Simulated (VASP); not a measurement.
# SrTiO3 (Pm-3m) in VASP: further runs, part 2 of 2

VASP 6.6.1.

### Step 3. Single point, PBE (11.83 Å³/atom)

This run uses another cell than the first one, of 11.83 Å³/atom.

Contents of INCAR:

```
SYSTEM = SrTiO3
ALGO = Normal
EDIFF = 1E-6
ENCUT = 600
GGA = PE
GGA_COMPAT = .FALSE.
ISIF = 2
ISMEAR = 0
LASPH = .TRUE.
LCHARG = .FALSE.
LREAL = .FALSE.
LWAVE = .FALSE.
NBANDS = 28
NELM = 120
PREC = Accurate
SIGMA = 0.01
```

Contents of KPOINTS:

```
k-points
0
G
  6 6 6
  0 0 0
```

Contents of POSCAR:

```
SrTiO3
1.0
    3.8966704319      0.0000000000      0.0000000000
    0.0000000000      3.8966704319      0.0000000000
    0.0000000000      0.0000000000      3.8966704319
Sr Ti O
1 1 3
Direct
    0.0000000000      0.0000000000      0.0000000000
    0.5000000000      0.5000000000      0.5000000000
    0.5000000000      0.0000000000      0.5000000000
    0.5000000000      0.5000000000      0.0000000000
    0.0000000000      0.5000000000      0.5000000000
```

Potentials or basis: VASP PAW PBE potentials, release 64 (Sr_sv, Ti_sv, O).

The run is started by

```sh
> cat potpaw_PBE.64/Sr_sv/POTCAR potpaw_PBE.64/Ti_sv/POTCAR potpaw_PBE.64/O/POTCAR > POTCAR
> mpirun -np 1 vasp_std > vasp.out
```

OUTCAR:

```text
SYSTEM = SrTiO3
   EDIFF = 1E-6
   ENCUT = 600
   GGA = PE
   ISIF = 2
   ISMEAR = 0
   LASPH = .TRUE.
   LREAL = .FALSE.
   NELM = 120
   PREC = Accurate

 ion  position               nearest neighbor table
   1  0.000  0.000  0.000-   3 2.76   4 2.76   5 2.76   3 2.76   5 2.76   4 2.76   5 2.76   5 2.76
                             3 2.76   4 2.76   3 2.76   4 2.76   2 3.37   2 3.37   2 3.37   2 3.37
   2  0.500  0.500  0.500-   3 1.95   4 1.95   5 1.95   4 1.95   3 1.95   5 1.95   1 3.37   1 3.37
                             1 3.37   1 3.37   1 3.37   1 3.37   1 3.37   1 3.37
   3  0.500  0.000  0.500-   2 1.95   2 1.95   1 2.76   1 2.76   1 2.76   1 2.76
   4  0.500  0.500  0.000-   2 1.95   2 1.95   1 2.76   1 2.76   1 2.76   1 2.76
   5  0.000  0.500  0.500-   2 1.95   2 1.95   1 2.76   1 2.76   1 2.76   1 2.76

  LATTYP: Found a simple cubic cell.
 ALAT       =     3.8966704319

  Lattice vectors:

 A1 = (   3.8966704319,   0.0000000000,   0.0000000000)
 A2 = (   0.0000000000,   3.8966704319,   0.0000000000)
 A3 = (   0.0000000000,   0.0000000000,   3.8966704319)

Analysis of symmetry for initial positions (statically):
=====================================================================
[... 177 lines left out ...]
 cond. band min:       6.0841975474   @ k =   0.0000   0.0000   0.0000
 fundamental gap:      1.8673823491
 Fermi energy:         4.3397596265

 k-point     1 :       0.0000    0.0000    0.0000
  band No.  band energies     occupation
      1     -52.2226      2.00000
      2     -28.5531      2.00000
      3     -28.4733      2.00000
      4     -28.4733      2.00000
      5     -28.4733      2.00000
      6     -13.2350      2.00000
[... 609 lines left out ...]
     27      12.6669      0.00000
     28      12.6669      0.00000

------------------------ aborting loop because EDIFF is reached ----------------------------------------

  FORCE on cell =-STRESS in cart. coord.  units (eV):
  Direction    XX          YY          ZZ          XY          YZ          ZX
  --------------------------------------------------------------------------------------
  -------------------------------------------------------------------------------------
  Total        2.2255118      2.2255118      2.2255118     -0.0000000     -0.0000000     -0.0000000
  in kB       60.2642076     60.2642076     60.2642076     -0.0000000     -0.0000000     -0.0000000
  external PRESSURE =      60.2642076 kB  Pullay stress =       0.0000000 kB

 VOLUME and BASIS-vectors are now :
 -----------------------------------------------------------------------------
  energy-cutoff  :      600.00
  volume of cell :       59.17
      direct lattice vectors                 reciprocal lattice vectors
     3.896670432  0.000000000  0.000000000     0.256629350  0.000000000  0.000000000
     0.000000000  3.896670432  0.000000000     0.000000000  0.256629350  0.000000000
     0.000000000  0.000000000  3.896670432     0.000000000  0.000000000  0.256629350

 POSITION                                       TOTAL-FORCE (eV/Angst)
 -----------------------------------------------------------------------------------
      0.00000      0.00000      0.00000         0.000000      0.000000      0.000000
      1.94834      1.94834      1.94834         0.000000      0.000000      0.000000
      1.94834      0.00000      1.94834         0.000000      0.000000      0.000000
      1.94834      1.94834      0.00000         0.000000      0.000000      0.000000
      0.00000      1.94834      1.94834         0.000000      0.000000      0.000000
 -----------------------------------------------------------------------------------
    total drift:                                0.000000     -0.000000     -0.000000

  FREE ENERGIE OF THE ION-ELECTRON SYSTEM (eV)
  ---------------------------------------------------
  free  energy   TOTEN  =       -40.0689169951 eV

  energy  without entropy=      -40.0689169951  energy(sigma->0) =      -40.06891700
```

OSZICAR:

```text
N       E                     dE             d eps       ncg     rms          rms(c)
DAV:   1     0.458017598534E+03    0.45802E+03   -0.23148E+04  1120   0.177E+03
DAV:   2     0.359203817419E+00   -0.45766E+03   -0.43660E+03  1268   0.458E+02
DAV:   3    -0.479748510010E+02   -0.48334E+02   -0.47953E+02  1572   0.142E+02
DAV:   4    -0.502581123774E+02   -0.22833E+01   -0.22784E+01  1668   0.269E+01
DAV:   5    -0.503221688780E+02   -0.64057E-01   -0.64045E-01  1548   0.369E+00    0.269E+01
DAV:   6    -0.400766076802E+02    0.10246E+02   -0.52357E+01  1572   0.649E+01    0.148E+01
DAV:   7    -0.401368164760E+02   -0.60209E-01   -0.76575E+00  1432   0.207E+01    0.111E+01
DAV:   8    -0.401290051747E+02    0.78113E-02   -0.13684E+00  1332   0.122E+01    0.278E+00
DAV:   9    -0.400795476065E+02    0.49458E-01   -0.30656E-01  1400   0.519E+00    0.115E+00
DAV:  10    -0.400749709714E+02    0.45766E-02   -0.94522E-02  1336   0.213E+00    0.718E-01
DAV:  11    -0.400689152515E+02    0.60557E-02   -0.25361E-02  1708   0.149E+00    0.130E-01
DAV:  12    -0.400689143750E+02    0.87643E-06   -0.14455E-03  1400   0.384E-01    0.102E-01
DAV:  13    -0.400689172997E+02   -0.29247E-05   -0.44294E-04  1640   0.161E-01    0.460E-02
DAV:  14    -0.400689234731E+02   -0.61733E-05   -0.55003E-05  1432   0.485E-02    0.268E-02
DAV:  15    -0.400689167648E+02    0.67082E-05   -0.26167E-05  1592   0.494E-02    0.127E-02
DAV:  16    -0.400689169951E+02   -0.23028E-06   -0.83162E-06  1340   0.247E-02
   1 F= -.40068917E+02 E0= -.40068917E+02  d E =-.177434E-69
```

Run time: 24 s. Hardware: 1 thread of Intel Xeon 8481C, shared host; peak memory 0.2 GiB.

Results:

```
Free energy            : -40.0689 eV
Pressure               : 6.0 GPa
Band gap on the k mesh : 1.87 eV (least direct gap 2.22 eV)
```

Caveat: the cell stands under pressure. A k mesh can miss the band edges.
